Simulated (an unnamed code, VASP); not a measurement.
## Two plane-wave programs on Ge

```xyz
4
Lattice="3.7971 0.0000 0.0000 -1.8985 3.2883 0.0000 0.0000 0.0000 6.2493" Properties=species:S:1:pos:R:3 pbc="T T T"
Ge    0.0000    0.0000    0.4446
Ge    0.0000    0.0000    3.5693
Ge   -0.1500    2.1922    4.9816
Ge    1.8985    1.0961    2.0070
```

Alike in both runs: task single point; functional PBEsol; k mesh 12 × 12 × 8; occupations gaussian, width 0.15 eV; no spin polarisation.

|  | VASP | unnamed code |
| --- | --- | --- |
| version | VASP 6.6.1 | unnamed code |
| potentials or method | VASP PAW PBE potentials, release 64 (Ge_d) | scalar-relativistic, plane waves, PAW |
| plane-wave cutoff (eV) | 520 | 420 |
| valence electrons in the cell | 56 | 56 |

```tsv
	VASP	unnamed code	unnamed code less VASP
gap on the k mesh at the Fermi level (eV)	none	none	-
pressure (GPa)	0.6	0.6	+0.02
traceless stress, the component that is largest in VASP (GPa)	-1.10	-1.11	-0.004
rms of the force components (eV/Å)	0.313	0.313	+0.0006
```

VASP's potentials were made for PBE, not for PBEsol. Atom by atom the forces differ by 0.001 eV/Å (rms over components). A gap of «none» marks a metal or a gap that the smearing closes.

Time and hardware:

- unnamed code: 39 s of wall time on 2 threads of an Intel Xeon Platinum 8488C (Sapphire Rapids), started by `dft run input.yaml --threads 2 --pin off --max-ram 5120MiB --backend cpu --events-out ev --progress --plain --runs-dir out`.

Each time is that of a single run on a host shared with other jobs, which can slow it. A time includes anything else that the run computed. The unnamed code was a development build.
